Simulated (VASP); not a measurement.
A run of VASP 6.6.1 is set up as follows.

POSCAR

```
Si2Ni
1.0
    0.0000000000      2.7030000000      2.7030000000
    2.7030000000      0.0000000000      2.7030000000
    2.7030000000      2.7030000000      0.0000000000
Si Ni
2 1
Direct
    0.2500000000      0.2500000000      0.2500000000
    0.7700000000      0.7500000000      0.7500000000
    0.0000000000      0.0000000000      0.0000000000
```

File INCAR.step1:

```
ALGO = Normal ; EDIFF = 1E-5
ENCUT = 660 ; GGA = PE
GGA_COMPAT = F ; ISMEAR = 1
ISPIN = 2 ; LASPH = T
LCHARG = F ; LMAXMIX = 4
LREAL = F ; LWAVE = T
MAGMOM = 0 0 1.5 ; NBANDS = 20
NELM = 200 ; PREC = Accurate
SIGMA = 0.1
```

INCAR.step2

```
ALGO = Normal ; EDIFF = 1E-6
ENCUT = 660 ; GGA_COMPAT = F
ISIF = 2 ; ISMEAR = 1
ISPIN = 2 ; ISTART = 1
LASPH = T ; LCHARG = T
LELF = T ; LMAXMIX = 4
LMIXTAU = T ; LORBIT = 11
LREAL = F ; LVHAR = T
LWAVE = F ; MAGMOM = 0 0 1.5
METAGGA = R2SCAN ; NBANDS = 20
NELM = 200 ; PREC = Accurate
SIGMA = 0.1
```

The input KPOINTS:

```
k-points
0
Gamma
  3 3 3
```

Potentials or basis: VASP PAW PBE potentials, release 64 (Si, Ni).

Launch:

```sh
$ cat potpaw_PBE.64/Si/POTCAR potpaw_PBE.64/Ni/POTCAR > POTCAR
$ cp INCAR.step1 INCAR
$ mpirun -np 1 vasp_std > vasp.out
$ cp INCAR.step2 INCAR
$ mpirun -np 1 vasp_std > vasp.out
```

(1) Estimate the pressure.

(2) Predict the net moment.

(3) Predict the site moments.

Answers

(1) -3.3 GPa.

(2) 0.25 μB per cell.

(3) Si +0.03; Ni +0.18 μB.

Caveat: the k points lie up to 0.67 Å⁻¹ apart; the PAW data sets were made with another functional, which shifts forces and pressure a little.

The r2SCAN single point behind this (3 atoms in its input) needed 82 s of wall time on one MPI rank of Intel Xeon (Emerald Rapids). The host was shared with other jobs.
